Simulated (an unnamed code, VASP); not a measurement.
**Two plane-wave programs on SiO2**

```
Si O
1.0
     5.06907    0.00000    0.00000
    -2.53454    4.38995    0.00000
     0.00000    0.00000    8.55849
Si O
4 8
Direct
  0.66667 0.33333 0.93713
  0.66667 0.33333 0.56287
  0.33333 0.66667 0.06287
  0.33333 0.66667 0.43713
  0.00000 0.42126 0.00000
  0.42126 0.42126 0.50000
  0.57874 0.00000 0.50000
  0.57874 0.57874 0.00000
  0.00000 0.57874 0.50000
  0.66667 0.33333 0.75000
  0.33333 0.66667 0.25000
  0.42126 0.00000 0.00000
```

Alike in both runs: task electric field gradients; functional HSE06; k mesh 4 × 4 × 2; occupations fermi-dirac, width 0.02 eV; no spin polarisation.

|  | VASP | unnamed code |
| --- | --- | --- |
| version | VASP 6.6.1 | unnamed code |
| potentials or method | VASP PAW PBE potentials, release 64 (Si, O) | plane-wave PAW, scalar-relativistic |
| plane-wave cutoff (eV) | 520 | 420 |
| valence electrons in the cell | 64 | 64 |

|  | VASP | unnamed code | unnamed code less VASP |
| --- | --- | --- | --- |
| gap on the k mesh at the Fermi level (eV) | 7.34 | 7.35 | 0.000 |
| pressure (GPa) | -0.2 | -0.2 | -0.09 |
| rms of the force components (eV/Å) | 0.013 | 0.011 | -0.0017 |
| size of Vzz on the site where it differs most (V/Å²) | 99.5 | 107.5 | +7.93 |

Atom by atom the forces differ by 0.006 eV/Å (rms over components). The unnamed code's warnings: stress exchange threshold loose, stress scf threshold loose.

Cost of the runs:

|  | VASP | unnamed code |
| --- | --- | --- |
| wall time | not given | 59 s |
| run on | 4 cores (one MPI rank each) | 1 thread |
| processor | AMD EPYC 7R43 (Zen 3) | AMD EPYC 9R14 (Zen 4) |
| launch command | `mpirun -np 4 vasp_std > vasp.out` | `dft run input.yaml --threads 1 --pin off --max-ram 3072MiB --backend cpu --events-out ev --progress --plain --runs-dir out` |

Each run was timed once on a shared host, so it is rough. A run may also have computed things that aren't shown. The unnamed code was a development build. These times show the scale of the cost.
